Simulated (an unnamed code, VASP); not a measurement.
One calculation of C, two programs

File POSCAR:

```
C
1.0
    3.6351723948      0.0478717952      0.0055370559
   -0.0478717952     -3.7995149705     -0.0010182940
   -0.0055370559     -0.0010182940     -3.6213451457
C
8
Direct
    0.4791981392      0.0056526878      0.0513560913
   -0.0105553837      0.4784840515      0.0029396207
    0.0902593387     -0.0349771481      0.4974376943
    0.4510147821      0.5302506114      0.4579806031
    0.8379796825      0.7450247144      0.6841283660
    0.1756272443      0.2144714607      0.7141887393
    0.2663768901      0.7908430495      0.3178377631
    0.7100993069      0.2702505727      0.2741311222
```

File INCAR.step1:

```
SYSTEM = C
PREC     = Accurate       ! precision mode
ENCUT    = 660            ! plane-wave cutoff, eV
ISMEAR   = 0              ! smearing method
SIGMA    = 0.05           ! smearing width, eV
LREAL    = .False.        ! projectors in reciprocal space
LASPH    = .True.         ! aspherical terms in the spheres
NELM     = 120            ! most SCF steps
NBANDS   = 26             ! bands
GGA      = PE             ! functional
ALGO     = Normal         ! electronic algorithm
EDIFF    = 1E-5           ! SCF threshold, eV
LWAVE    = .True.         ! write WAVECAR
LCHARG   = .False.        ! write CHGCAR
GGA_COMPAT= .False.
```

INCAR.step2

```
SYSTEM = C
PREC     = Accurate       ! precision mode
ENCUT    = 660            ! plane-wave cutoff, eV
EDIFF    = 1E-6           ! SCF threshold, eV
ISMEAR   = 0              ! smearing method
SIGMA    = 0.05           ! smearing width, eV
LREAL    = .False.        ! projectors in reciprocal space
LASPH    = .True.         ! aspherical terms in the spheres
NELM     = 120            ! most SCF steps
ALGO     = Normal         ! electronic algorithm
ISIF     = 2              ! what is computed and relaxed
LWAVE    = .False.        ! write WAVECAR
LCHARG   = .True.         ! write CHGCAR
METAGGA  = R2SCAN         ! meta-GGA
LMIXTAU  = .True.       
LELF     = .True.         ! ELF
LVHAR    = .True.       
NBANDS   = 26             ! bands
ISTART   = 1            
GGA_COMPAT= .False.
```

The input KPOINTS:

```
regular mesh
0
Gamma
  6 6 6
  0 0 0
```

Input for the unnamed code:

```yaml
crystal:
  lattice:
    - [3.6351723948, 0.0478717952, 0.0055370559]
    - [-0.0478717952, -3.7995149705, -0.001018294]
    - [-0.0055370559, -0.001018294, -3.6213451457]
  atoms:
    - { symbol: C, position: [0.4791981392, 0.0056526878, 0.0513560913] }
    - { symbol: C, position: [-0.0105553837, 0.4784840515, 0.0029396207] }
    - { symbol: C, position: [0.0902593387, -0.0349771481, 0.4974376943] }
    - { symbol: C, position: [0.4510147821, 0.5302506114, 0.4579806031] }
    - { symbol: C, position: [0.8379796825, 0.7450247144, 0.684128366] }
    - { symbol: C, position: [0.1756272443, 0.2144714607, 0.7141887393] }
    - { symbol: C, position: [0.2663768901, 0.7908430495, 0.3178377631] }
    - { symbol: C, position: [0.7100993069, 0.2702505727, 0.2741311222] }
basis:
  ecutwfc: 500
kpoints:
  mp_grid: { grid: [6, 6, 6] }
hamiltonian:
  xc: r2scan
scf:
  occupations: { method: gaussian, width: 0.05 }
output:
  forces: true
  stress: true
  eigenvalues: true
```

Change from the starting cell: all atoms moved at random (sigma 0.15 Å a component), cell strained at random (sigma 0.03).

Alike in both runs: task single point; functional r2SCAN; k mesh 6 × 6 × 6; occupations gaussian, width 0.05 eV; no spin polarisation.

```csv
,VASP,unnamed code
version,VASP 6.6.1,unnamed code
potentials or method,"VASP PAW PBE potentials, release 64 (C)","scalar-relativistic, plane waves, PAW"
plane-wave cutoff (eV),660,500
valence electrons in the cell,32,32
```

The unnamed code gave:

| Property | Result |
| --- | --- |
| gap on the k mesh at the Fermi level (eV) | none |
| pressure (GPa) | 40.6 |
| traceless stress, the component that is largest in VASP (GPa) | 34.10 |
| rms of the force components (eV/Å) | 9.303 |

Problem. Estimate VASP's values.

Solution. gap on the k mesh at the Fermi level (eV): none; pressure (GPa): 40.9; traceless stress, the component that is largest in VASP (GPa): 34.37; rms of the force components (eV/Å): 9.347.

VASP's potentials were made for PBE, not for r2SCAN. Atom by atom the forces differ by 0.056 eV/Å (rms over components). A gap of «none» marks a metal or a gap that the smearing closes. Both programs put the cell under a high pressure, so it lies far from rest at this level. With one functional, cell and mesh, what is left measures potentials, basis and numerics.

Time and hardware:

- unnamed code: 60 s of wall time on 1 thread of an Intel Xeon at 2.5 GHz (Skylake/Cascade Lake), started by `dft run input.yaml --threads 1 --pin off --max-ram 2560MiB --backend cpu --events-out ev --progress --plain --runs-dir out`.

Each time is that of a single run on a shared host, so it is rough. A run may also have computed things that aren't shown. The unnamed code was a development build. These times show the scale of the cost.
